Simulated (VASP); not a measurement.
# Se (P3_121) in VASP: a series of runs, part 2 of 2

VASP 6.6.1. The steps go on from the part before.

## 3. Single point, PBE

Input file INCAR:

```
SYSTEM = Se
PREC = Accurate ; ENCUT = 500
EDIFF = 1E-6 ; ISMEAR = 0
SIGMA = 0.01 ; LREAL = .FALSE.
LASPH = .TRUE. ; NELM = 120
ALGO = Normal ; ISIF = 2
LWAVE = .FALSE. ; LCHARG = .FALSE.
GGA = PE ; NBANDS = 16
GGA_COMPAT = .FALSE.
```

Input file KPOINTS:

```
regular mesh
0
G
  3 3 2
  0 0 0
```

Input file POSCAR:

```
Se
1.0
    4.2926573545      0.0000000000      0.0000000000
   -2.1463286772      3.7175503187      0.0000000000
    0.0000000000      0.0000000000      5.0408504812
Se
3
Direct
    0.2284670355      0.0000000000      0.3333333333
    0.0000000000      0.2284670355      0.6666666667
    0.7715329645      0.7715329645      0.0000000000
```

Potentials or basis: VASP PAW PBE potentials, release 64 (Se).

Launch:

```sh
> cat potpaw_PBE.64/Se/POTCAR > POTCAR
> mpirun -np 1 vasp_std > vasp.out
```

OUTCAR:

```text
SYSTEM = Se
   PREC = Accurate
   ENCUT = 500
   EDIFF = 1E-6
   ISMEAR = 0
   LREAL = .FALSE.
   LASPH = .TRUE.
   NELM = 120
   ISIF = 2
   GGA = PE

 ion  position               nearest neighbor table
   1  0.228  0.000  0.333-   3 2.39   2 2.39
   2  0.000  0.228  0.667-   3 2.39   1 2.39
   3  0.772  0.772  0.000-   2 2.39   1 2.39

  LATTYP: Found a hexagonal cell.
 ALAT       =     4.2926573545
 C/A-ratio  =     1.1742960281

  Lattice vectors:

 A1 = (   4.2926573545,   0.0000000000,   0.0000000000)
 A2 = (  -2.1463286772,   3.7175503187,   0.0000000000)
 A3 = (   0.0000000000,   0.0000000000,   5.0408504812)

Analysis of symmetry for initial positions (statically):
=====================================================================
 Subroutine PRICEL returns:
 Original cell was already a primitive cell.

 Routine SETGRP: Setting up the symmetry group for a
 hexagonal supercell.

 Subroutine GETGRP returns: Found  6 space group operations
 (whereof  2 operations were pure point group operations)
 out of a pool of 24 trial point group operations.

The static configuration has the point symmetry C_2 .
 The point group associated with its full space group is D_3 .

Analysis of symmetry for dynamics (positions and initial velocities):
=====================================================================
 Subroutine PRICEL returns:
 Original cell was already a primitive cell.

 Routine SETGRP: Setting up the symmetry group for a
 hexagonal supercell.

 Subroutine GETGRP returns: Found  6 space group operations
 (whereof  2 operations were pure point group operations)
 out of a pool of 24 trial point group operations.

The dynamic configuration has the point symmetry C_2 .
 The point group associated with its full space group is D_3 .

 Subroutine INISYM returns: Found  6 space group operations
 (whereof  2 operations are pure point group operations),
 and found     1 'primitive' translations

----------------------------------------------------------------------------------------

                                     Primitive cell

  volume of cell :      80.4427

  direct lattice vectors                    reciprocal lattice vectors
     4.292657355  0.000000000  0.000000000     0.232955933  0.134497171  0.000000000
    -2.146328677  3.717550319  0.000000000     0.000000000  0.268994342  0.000000000
     0.000000000  0.000000000  5.040850481     0.000000000  0.000000000  0.198379223

  length of vectors
     4.292657355  4.292657354  5.040850481     0.268994342  0.268994342  0.198379223

  position of ions in fractional coordinates (direct lattice)
     0.228467036  0.000000000  0.333333333
     0.000000000  0.228467036  0.666666667
     0.771532964  0.771532964  0.000000000

  ion indices of the primitive-cell ions
   primitive index   ion index
                 1           1
                 2           2
                 3           3

----------------------------------------------------------------------------------------

 KPOINTS: regular mesh

Automatic generation of k-mesh.
 Grid dimensions read from file:
 generate k-points for:    3    3    2

 Generating k-lattice:

  Cartesian coordinates                     Fractional coordinates (reciprocal lattice)
     0.077651978  0.044832390  0.000000000     0.333333333  0.000000000  0.000000000
     0.000000000  0.089664781  0.000000000     0.000000000  0.333333333  0.000000000
     0.000000000  0.000000000  0.099189611     0.000000000  0.000000000  0.500000000

  Length of vectors
     0.089664781  0.089664781  0.099189611

  Shift w.r.t. Gamma in fractional coordinates (k-lattice)
     0.000000000  0.000000000  0.000000000

 Subroutine IBZKPT returns following result:
 ===========================================

 Found      6 irreducible k-points:

 Following reciprocal coordinates:
            Coordinates               Weight
  0.000000  0.000000  0.000000      1.000000
  0.333333 -0.000000  0.000000      6.000000
  0.333333  0.333333  0.000000      2.000000
  0.000000  0.000000  0.500000      1.000000
  0.333333 -0.000000  0.500000      6.000000
  0.333333  0.333333  0.500000      2.000000
   k-points           NKPTS =      6   k-points in BZ     NKDIM =      6   number of bands    NBANDS=     16
   number of dos      NEDOS =    301   number of ions     NIONS =      3
   total plane-waves  NPLWV =  40960
   dimension x,y,z NGX =    32 NGY =   32 NGZ =   40
   dimension x,y,z NGXF=    64 NGYF=   64 NGZF=   80
   ions per type =               3
   NGX,Y,Z   is equivalent  to a cutoff of  12.39, 12.39, 13.19 a.u.
   NGXF,Y,Z  is equivalent  to a cutoff of  24.79, 24.79, 26.38 a.u.
 SYSTEM =  Se
   PREC   = accura    normal or accurate (medium, high low for compatibility)
   ISTART =      0    job   : 0-new  1-cont  2-samecut
   ICHARG =      2    charge: 1-file 2-atom 10-const
   ISPIN  =      1    spin polarized calculation?
   LNONCOLLINEAR =      F non collinear calculations
   LSORBIT =      F    spin-orbit coupling
   LASPH  =      T    aspherical Exc in radial PAW
   ENCUT  =  500.0 eV  36.75 Ry    6.06 a.u.   7.83  7.83  9.19*2*pi/ulx,y,z
   NELM   =    120;   NELMIN=  2; NELMDL= -5     # of ELM steps
   EDIFF  = 0.1E-05   stopping-criterion for ELM
   LREAL  =      F    real-space projection
   EDIFFG = 0.1E-04   stopping-criterion for IOM
   NSW    =      0    number of steps for IOM
   IBRION =     -1    ionic relax: 0-MD 1-quasi-New 2-CG
   NFREE  =      0    steps in history (QN), initial steepest desc. (CG)
   ISIF   =      2    stress and relaxation
   ISYM   =      2    0-nonsym 1-usesym 2-fastsym
   POTIM  = 0.5000    time-step for ionic-motion
   TEBEG  =    0.0;   TEEND  =   0.0 temperature during run
   PSTRESS=    0.0 pullay stress
   NELECT =      18.0000    total number of electrons
   NUPDOWN=      -1.0000    fix difference up-down
   EMIN   =  10.00;   EMAX   =-10.00  energy-range for DOS
   EFERMI =   0.00;   METHOD = LEGACY
   ISMEAR =     0;   SIGMA  =   0.01  broadening in eV -4-tet -1-fermi 0-gaus
   EFERMI_NEDOS =   21; number of points for ismear=-14 and -15
   IALGO  =     38    algorithm
   IMIX   =      4    mixing-type and parameters
     AMIX     =   0.40;   BMIX     =  1.00
     AMIX_MAG =   1.60;   BMIX_MAG =  1.00
  volume/ion in A,a.u.               =      26.81       180.95
  Fermi-wavevector in a.u.,A,eV,Ry     =   0.993886  1.878173 13.439970  0.987810
  Thomas-Fermi vector in A             =   2.125799
   LORBIT       =      0    0 simple, 1 ext, 2 COOP (PROOUT), +10 PAW based schemes
   GGA     = PE    functional components
   LHFCALC =     F    Hartree Fock is set to
   AEXX    =    0.0000 exact exchange contribution
   IVDW    =     0    specifies the selected vdW correction
   LEPSILON=     F    determine dielectric tensor
   LRPA    =     F    only Hartree local field effects (RPA)
 non-spin polarized calculation
 Gauss-broadening in eV      SIGMA  =   0.01
  energy-cutoff  :      500.00
  volume of cell :       80.44
 maximum number of plane-waves:      2058
 NGX is ok and might be reduce to    32

 number of electron      18.0000000 magnetization

 Free energy of the ion-electron system (eV)
  ---------------------------------------------------
  ext. energy  EPLUGINS =         0.00000000
  ---------------------------------------------------
  free energy    TOTEN  =       -10.37523652 eV

  energy without entropy =      -10.37523652  energy(sigma->0) =      -10.37523652

 E-fermi :   2.7224     XC(G=0):  -8.9368

 val. band max:        2.6634218285   @ k =   0.3333   0.3333   0.5000
 cond. band min:       3.6176459253   @ k =   0.3333   0.3333   0.5000
 fundamental gap:      0.9542240968
 Fermi energy:         2.7223852207

 k-point     1 :       0.0000    0.0000    0.0000
  band No.  band energies     occupation
      1     -12.9983      2.00000
      2      -8.9488      2.00000
      3      -8.9488      2.00000
      4      -0.9187      2.00000
      5      -0.9187      2.00000
      6      -0.8613      2.00000
[... 8 lines left out ...]
     15       9.2704      0.00000
     16      11.2170      0.00000
[... 77 lines left out ...]
 k-point     6 :       0.3333    0.3333    0.5000
  band No.  band energies     occupation
      1     -11.3942      2.00000
      2     -11.3942      2.00000
      3      -7.8972      2.00000
      4      -2.9250      2.00000
      5      -2.1723      2.00000
      6      -2.1723      2.00000
[... 8 lines left out ...]
     15      11.4080      0.00000
     16      11.4080      0.00000

------------------------ aborting loop because EDIFF is reached ----------------------------------------

  FORCE on cell =-STRESS in cart. coord.  units (eV):
  Direction    XX          YY          ZZ          XY          YZ          ZX
  --------------------------------------------------------------------------------------
  -------------------------------------------------------------------------------------
  Total        1.2051120      1.2051120      1.6282024      0.0000000     -0.0000000      0.0000000
  in kB       24.0022030     24.0022030     32.4288886      0.0000000     -0.0000000      0.0000000
  external PRESSURE =      26.8110982 kB  Pullay stress =       0.0000000 kB

 VOLUME and BASIS-vectors are now :
 -----------------------------------------------------------------------------
  energy-cutoff  :      500.00
  volume of cell :       80.44
      direct lattice vectors                 reciprocal lattice vectors
     4.292657355  0.000000000  0.000000000     0.232955933  0.134497171  0.000000000
    -2.146328677  3.717550319  0.000000000     0.000000000  0.268994342  0.000000000
     0.000000000  0.000000000  5.040850481     0.000000000  0.000000000  0.198379223

 POSITION                                       TOTAL-FORCE (eV/Angst)
 -----------------------------------------------------------------------------------
      0.98073      0.00000      1.68028         0.447318      0.000000      0.000000
     -0.49037      0.84934      3.36057        -0.223659      0.387389      0.000000
      1.65596      2.86821      0.00000        -0.223659     -0.387389      0.000000
 -----------------------------------------------------------------------------------
    total drift:                                0.000000      0.000000     -0.000000

  FREE ENERGIE OF THE ION-ELECTRON SYSTEM (eV)
  ---------------------------------------------------
  free  energy   TOTEN  =       -10.3752365186 eV

  energy  without entropy=      -10.3752365186  energy(sigma->0) =      -10.37523652
```

OSZICAR:

```text
N       E                     dE             d eps       ncg     rms          rms(c)
DAV:   1     0.796200320279E+02    0.79620E+02   -0.68923E+03   192   0.892E+02
DAV:   2    -0.531116834282E+01   -0.84931E+02   -0.80928E+02   248   0.153E+02
DAV:   3    -0.104252917971E+02   -0.51141E+01   -0.50932E+01   240   0.421E+01
DAV:   4    -0.104585465483E+02   -0.33255E-01   -0.33250E-01   240   0.408E+00
DAV:   5    -0.104587718862E+02   -0.22534E-03   -0.22533E-03   240   0.330E-01    0.691E+00
DAV:   6    -0.103960330355E+02    0.62739E-01   -0.40563E-02   232   0.127E+00    0.429E+00
DAV:   7    -0.103759856306E+02    0.20047E-01   -0.82526E-02   232   0.177E+00    0.213E-01
DAV:   8    -0.103750820479E+02    0.90358E-03   -0.11329E-02   224   0.650E-01    0.112E-01
DAV:   9    -0.103751878732E+02   -0.10583E-03   -0.33485E-04   272   0.119E-01    0.399E-02
DAV:  10    -0.103752335144E+02   -0.45641E-04   -0.59924E-05   216   0.526E-02    0.818E-03
DAV:  11    -0.103752367116E+02   -0.31972E-05   -0.10027E-05   272   0.189E-02    0.416E-03
DAV:  12    -0.103752365186E+02    0.19301E-06   -0.24910E-06   216   0.994E-03
   1 F= -.10375237E+02 E0= -.10375237E+02  d E =-.998071E-18
```

stdout:

```text
POSCAR found type information on POSCAR Se
 POSCAR found :  1 types and       3 ions
 scaLAPACK will be used
 LDA part: xc-table for (Slater+PW92), standard interpolation
 POSCAR, INCAR and KPOINTS ok, starting setup
 FFT: planning ... GRIDC
 FFT: planning ... GRID_SOFT
 FFT: planning ... GRID
 WAVECAR not read
 entering main loop
```

Run time: 13 s. Hardware: 1 thread of Intel Xeon 8481C, shared host; peak memory 0.18 GiB.

Results:

| Item | Value |
| --- | --- |
| Free energy | -10.3752 eV |
| Pressure | 2.7 GPa |
| Largest force | 0.447 eV/Å |
| Band gap on the k mesh | 0.95 eV |

Forces on the atoms (eV/Å):
```
Se   0.447  0.000  0.000
Se  -0.224  0.387  0.000
Se  -0.224 -0.387  0.000
```

Stress tensor (GPa, compression positive):
```
2.40 0.00 0.00
0.00 2.40 0.00
0.00 0.00 3.24
```

Caveat: the k points lie up to 0.62 Å⁻¹ apart.

## 4. Single point, r2SCAN

POSCAR is that of step 3.

Input file INCAR.step1:

```
  PREC = Accurate
  ENCUT = 550
  ISMEAR = 0
  SIGMA = 0.01
  LREAL = F
  LASPH = T
  NELM = 120
  NBANDS = 16
  GGA = PE
  ALGO = Normal
  EDIFF = 1E-5
  LWAVE = T
  LCHARG = F
  GGA_COMPAT = F
```

Input file INCAR.step2:

```
  PREC = Accurate
  ENCUT = 550
  EDIFF = 1E-6
  ISMEAR = 0
  SIGMA = 0.01
  LREAL = F
  LASPH = T
  NELM = 120
  ALGO = Normal
  ISIF = 2
  LWAVE = F
  LCHARG = T
  METAGGA = R2SCAN
  LMIXTAU = T
  LELF = T
  LVHAR = T
  NBANDS = 16
  ISTART = 1
  GGA_COMPAT = F
```

Input file KPOINTS:

```
regular mesh
0
Gamma
  6 6 4
```

Launch:

```sh
> cat potpaw_PBE.64/Se/POTCAR > POTCAR
> cp INCAR.step1 INCAR
> mpirun -np 1 vasp_std > vasp.out
> cp INCAR.step2 INCAR
> mpirun -np 1 vasp_std > vasp.out
```

It took 4.8 min on 1 thread of Intel Xeon 8481C, shared host; peak memory 0.23 GiB.

The run converged. Its results:

```yaml
Free_energy: -42.9061 eV
Pressure: 0.8 GPa
Largest_force: 0.041 eV/Å
Band_gap_on_the_k_mesh: 1.06 eV (least direct gap 1.23 eV)
```

Forces in eV/Å, atoms in the order of the input:
```
Se  -0.041  0.000  0.000
Se   0.020 -0.035  0.000
Se   0.020  0.035  0.000
```

Stress tensor (GPa, compression positive):
```
0.88 0.00 0.00
0.00 0.88 0.00
0.00 0.00 0.67
```

Levels at points of the mesh, in eV from the valence-band top:
| k point | band 6 | band 7 | band 8 | band 9 | band 10 | band 11 | band 12 | band 13 |
| --- | --- | --- | --- | --- | --- | --- | --- | --- |
| (0.00, 0.00, 0.00) | -3.79 | -2.06 | -2.06 | -0.44 | 2.00 | 2.00 | 2.43 | 6.92 |
| (0.50, 0.00, 0.00) | -3.56 | -3.07 | -1.79 | -1.06 | 2.08 | 2.50 | 4.41 | 5.56 |
| (0.00, 0.00, 0.50) | -3.39 | -1.52 | -1.52 | -1.29 | 1.35 | 1.48 | 1.48 | 6.66 |
| (0.50, 0.00, 0.50) | -4.33 | -2.00 | -1.54 | 0.00 | 1.71 | 3.02 | 3.09 | 6.64 |

Caveat: the PAW data sets were made with another functional, which shifts forces and pressure a little. A k mesh can miss the band edges.

## 5. Single point, r2SCAN

POSCAR is that of step 4.

Input file INCAR.step1:

```
SYSTEM = Se
ALGO = Normal
EDIFF = 1E-5
ENCUT = 550
GGA = PE
GGA_COMPAT = .False.
ISMEAR = 0
LASPH = .True.
LCHARG = .False.
LREAL = .False.
LWAVE = .True.
NBANDS = 16
NELM = 120
PREC = Accurate
SIGMA = 0.01
```

Input file INCAR.step2:

```
SYSTEM = Se
ALGO = Normal
EDIFF = 1E-6
ENCUT = 550
GGA_COMPAT = .False.
ISIF = 2
ISMEAR = 0
ISTART = 1
LASPH = .True.
LCHARG = .False.
LMIXTAU = .True.
LREAL = .False.
LWAVE = .False.
METAGGA = R2SCAN
NBANDS = 16
NELM = 120
PREC = Accurate
SIGMA = 0.01
```

Input file KPOINTS:

```
k-points
0
Gamma
  6 6 4
  0 0 0
```

Launch:

```sh
> cat potpaw_PBE.64/Se/POTCAR > POTCAR
> cp INCAR.step1 INCAR
> mpirun -np 1 vasp_std > vasp.out
> cp INCAR.step2 INCAR
> mpirun -np 1 vasp_std > vasp.out
```

It took 88 s on 1 thread of Intel Xeon (Emerald Rapids), shared host; peak memory 0.23 GiB.

It converged, with:

```
Free energy            : -42.9061 eV
Pressure               : 0.8 GPa
Largest force          : 0.041 eV/Å
Band gap on the k mesh : 1.06 eV (least direct gap 1.23 eV)
```

Forces in eV/Å, atoms in the order of the input:
```
Se  -0.041  0.000  0.000
Se   0.020 -0.035  0.000
Se   0.020  0.035  0.000
```

Stress tensor (GPa, compression positive):
```
0.88 0.00 0.00
0.00 0.88 0.00
0.00 0.00 0.67
```

Levels at points of the mesh, in eV from the valence-band top:
```csv
k point,band 6,band 7,band 8,band 9,band 10,band 11,band 12,band 13
"(0.00, 0.00, 0.00)",-3.79,-2.06,-2.06,-0.44,2.00,2.00,2.43,6.92
"(0.50, 0.00, 0.00)",-3.56,-3.07,-1.79,-1.06,2.08,2.50,4.41,5.56
"(0.00, 0.00, 0.50)",-3.39,-1.52,-1.52,-1.29,1.35,1.48,1.48,6.66
"(0.50, 0.00, 0.50)",-4.33,-2.00,-1.54,0.00,1.71,3.02,3.09,6.64
```

Caveat: the PAW data sets were made with another functional, which shifts forces and pressure a little. A k mesh can miss the band edges.

## 6. The runs side by side

| level | k mesh | cutoff (eV) | smearing | gap on the mesh (eV) | pressure (GPa) | largest force (eV/Å) |
| --- | --- | --- | --- | --- | --- | --- |
| r2SCAN | 6 × 6 × 4 | 550 | tetrahedron | 1.06 | 0.8 | 0.04 |
| PBE | 3 × 3 × 2 | 500 | gaussian 0.01 eV | 0.95 | 2.7 | 0.45 |
| r2SCAN | 6 × 6 × 4 | 550 | gaussian 0.01 eV | 1.06 | 0.8 | 0.04 |

Alike in all rows: task single point; potentials or basis VASP PAW PBE potentials, release 64 (Se); no spin polarisation; cell as given.

Caveats: some runs use coarse meshes; the PAW data sets were made with another functional, which shifts forces and pressure a little (at least some runs).

Total energies depend on the potentials used, so only differences within one code and one set of settings carry meaning.
